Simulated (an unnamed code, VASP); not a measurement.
**MgO in VASP and in the unnamed code**

File INCAR:

```
SYSTEM = MgO
ALGO     = Normal         ! electronic algorithm
EDIFF    = 1E-7           ! SCF threshold, eV
EDIFFG   = -0.002         ! ionic threshold
ENCUT    = 600            ! plane-wave cutoff, eV
GGA      = CA             ! functional
GGA_COMPAT= .False.      
IBRION   = 2              ! ionic algorithm
ISIF     = 3              ! what is computed and relaxed
ISMEAR   = 0              ! smearing method
LASPH    = .True.         ! aspherical terms in the spheres
LCHARG   = .False.        ! write CHGCAR
LREAL    = .False.        ! projectors in reciprocal space
LWAVE    = .False.        ! write WAVECAR
NELM     = 120            ! most SCF steps
NELMIN   = 4            
NSW      = 100            ! ionic steps
PREC     = Accurate       ! precision mode
SIGMA    = 0.02           ! smearing width, eV
```

The input KPOINTS:

```
k-points
0
Gamma
  8 8 8
  0 0 0
```

The input POSCAR:

```
MgO
1.0
    0.0000000000      2.1060000000      2.1060000000
    2.1060000000      0.0000000000      2.1060000000
    2.1060000000      2.1060000000      0.0000000000
Mg O
1 1
Direct
    0.0000000000      0.0000000000      0.0000000000
    0.5000000000      0.5000000000      0.5000000000
```

Input for the unnamed code:

```yaml
crystal:
  lattice:
    - [0.0, 2.106, 2.106]
    - [2.106, 0.0, 2.106]
    - [2.106, 2.106, 0.0]
  atoms:
    - { symbol: Mg, position: [0.0, 0.0, 0.0] }
    - { symbol: O, position: [0.5, 0.5, 0.5] }
basis:
  ecutwfc: 420
kpoints:
  mp_grid: { grid: [8, 8, 8] }
hamiltonian:
  xc: lda
  pseudopotentials: { kind: paw, paw: { folder: soft_1 } }
scf:
  occupations: { method: gaussian, width: 0.02 }
output:
  forces: true
  stress: true
  eigenvalues: true
  write_density: true
  write_potential: true
  elf: true
  volumetric_format: npy
relax:
  adjacent_minimum: "off"
  f_tol: 0.002
  max_steps: 80
  cell: { stress_tol: 0.02 }
```

Alike in both runs: task relaxation of cell and atoms; functional LDA; k mesh 8 × 8 × 8; occupations gaussian, width 0.02 eV; no spin polarisation.

|  | VASP | unnamed code |
| --- | --- | --- |
| version | VASP 6.6.1 | unnamed code |
| potentials or method | VASP PAW LDA potentials, release 64 (Mg, O), cutoff 600 eV | scalar-relativistic, plane waves, PAW |
| valence electrons in the cell | 8 | 16 |

|  | VASP | unnamed code | unnamed code less VASP |
| --- | --- | --- | --- |
| gap on the k mesh at the Fermi level, each at its own relaxed structure (eV) | 5.15 | 5.03 | -0.126 |
| relaxed volume (Å³/atom) | 8.89 | 9.00 | +0.112 |
| relaxed cell length with the largest relative difference (Å) | 2.930 | 2.942 | +0.0122 |

LDA's correlation is that of Perdew and Zunger in VASP and of Perdew and Wang (1992) in the unnamed code. VASP's potentials hold 8 valence electrons a cell and the unnamed code's 16, so a difference there can come from the potentials and not from the codes.

Time and hardware:

- unnamed code: 2.5 s of wall time on 4 threads of an Intel Xeon Platinum 8375C (Ice Lake), started by `dft run input.yaml --threads 4 --pin off --max-ram 10240MiB --backend cpu --events-out ev --progress --plain --runs-dir out`.

Each run was timed once on a host shared with other jobs, which can slow it. The unnamed code's time covers its whole relaxation, of 7 steps. The unnamed code was a development build.
